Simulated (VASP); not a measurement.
Al: relaxation of cell and atoms with r2SCAN

Al:

```
Al
1.0
     2.63000    0.00000    0.00000
     0.00000    2.63000    0.00000
     0.00000    0.00000    2.63000
Al
1
Cartesian
  0.0000 0.0000 0.0000
```

This isn't the form of Al at room conditions, which is fcc.

- Program: VASP 6.6.1
- Task: relaxation of cell and atoms
- Functional: r2SCAN
- Potentials or basis: VASP PAW PBE potentials, release 64 (Al)
- Cutoff: 550 eV
- k mesh: 8 × 8 × 8
- Occupations: methfessel-paxton, width 0.1 eV
- Spin: no spin polarisation
- Dipole correction: no
- Further INCAR settings: ALGO = Normal; EDIFF = 1e-07; IBRION = 2; EDIFFG = -0.01; NSW = 60; ISIF = 3

- Relaxed volume: 19.58 Å³/atom
- Relaxed cell: a = 2.695 Å, b = 2.695 Å, c = 2.695 Å, α = 90.00°, β = 90.00°, γ = 90.00°
- Space group after relaxing (to 0.1 Å): Pm-3m (No. 221)
- Energy gained by relaxing: 21.6 meV/atom
- Ionic steps: 3
- Pressure after relaxing: 0.0 GPa
- Band gap on the k mesh: zero (an odd number of electrons rules out a gap without spin polarisation)

The path:
```tsv
step	energy change (eV)	largest force (eV/Å)	pressure (GPa)	volume (Å³)
1	0.0000	0.0000	5.48	18.19
2	-0.0208	0.0000	-0.82	19.88
3	-0.0216	0.0000	0.00	19.58
```

Final structure:
```xyz
1
Lattice="2.6951 0.0000 0.0000 0.0000 2.6951 0.0000 0.0000 0.0000 2.6951" Properties=species:S:1:pos:R:3 pbc="T T T"
Al    0.0000    0.0000    0.0000
```

Levels at points of the mesh, in eV from the Fermi level:
```csv
k point,band 1,band 2,band 3,band 4
"(0.00, 0.00, 0.00)",-10.33,8.47,8.47,10.00
"(0.50, 0.00, 0.00)",-5.51,-4.52,11.28,13.95
"(0.50, 0.50, 0.00)",-0.66,-0.66,0.03,2.32
"(0.50, 0.50, 0.50)",3.17,3.17,3.17,5.80
```

Run time: 29 s on 1 thread of Intel Xeon 8481C, with other jobs on the host, peak memory 0.12 GiB.

Caveat: the PAW data sets were made with another functional, which shifts forces and pressure a little.
